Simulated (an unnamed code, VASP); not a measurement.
AlN: VASP beside the unnamed code

The input POSCAR:

```
AlN
1.0
    0.0000000000      1.9947721817      1.9947721817
    1.9947721817      0.0000000000      1.9947721817
    1.9947721817      1.9947721817      0.0000000000
Al N
1 1
Direct
    0.5000000000      0.5000000000      0.5000000000
    0.0000000000      0.0000000000      0.0000000000
```

Contents of INCAR.step1:

```
SYSTEM = AlN
  PREC = Accurate
  ENCUT = 520
  EDIFF = 1E-5
  ISMEAR = 0
  SIGMA = 0.02
  LREAL = .False.
  LASPH = .True.
  NELM = 60
  ALGO = Normal
  ISIF = 2
  LWAVE = .True.
  LCHARG = .False.
  NBANDS = 11
  GGA = PE
```

INCAR.step2

```
SYSTEM = AlN
  PREC = Accurate
  ENCUT = 520
  EDIFF = 1E-6
  ISMEAR = 0
  SIGMA = 0.02
  LREAL = .False.
  LASPH = .True.
  NELM = 60
  ALGO = Normal
  ISIF = 2
  LWAVE = .False.
  LCHARG = .False.
  GGA = PE
  LHFCALC = .True.
  HFSCREEN = 0.2079
  PRECFOCK = Normal
  NBANDS = 11
  ISTART = 1
```

KPOINTS

```
regular mesh
0
Gamma
  6 6 6
  0 0 0
```

Input for the unnamed code:

```yaml
crystal:
  lattice:
    - [0.0, 1.9947721817, 1.9947721817]
    - [1.9947721817, 0.0, 1.9947721817]
    - [1.9947721817, 1.9947721817, 0.0]
  atoms:
    - { symbol: Al, position: [0.5, 0.5, 0.5] }
    - { symbol: "N", position: [0.0, 0.0, 0.0] }
basis:
  ecutwfc: 420
kpoints:
  mp_grid: { grid: [6, 6, 6] }
hamiltonian:
  xc: hse06
scf:
  occupations: { method: gaussian, width: 0.02 }
output:
  forces: true
  stress: true
  eigenvalues: true
  write_density: true
  write_potential: true
  elf: true
  volumetric_format: npy
```

Alike in both runs: task single point; functional HSE06; k mesh 6 × 6 × 6; occupations gaussian, width 0.02 eV; no spin polarisation.

|  | VASP | unnamed code |
| --- | --- | --- |
| version | VASP 6.6.1 | unnamed code |
| potentials or method | VASP PAW PBE potentials, release 64 (Al, N) | scalar-relativistic, plane waves, PAW |
| plane-wave cutoff (eV) | 520 | 420 |
| valence electrons in the cell | 8 | 8 |

```csv
,VASP,unnamed code,unnamed code less VASP
gap on the k mesh at the Fermi level (eV),6.40,6.47,+0.071
least direct gap on the mesh (eV),7.84,7.85,+0.001
pressure (GPa),9.2,9.1,-0.10
```

The unnamed code's warnings: stress exchange threshold loose, stress scf threshold loose.

The k mesh is coarse, so the values compare programs but aren't converged.

Time and hardware:

- unnamed code: 3.2 s of wall time on 4 threads of an Arm Neoverse V1, started by `dft run input.yaml --threads 4 --pin off --max-ram 10240MiB --backend cpu --events-out ev --progress --plain --runs-dir out`.

Each time is that of a single run on a shared host, so it is rough. A time includes anything else that the run computed. The unnamed code was a development build.
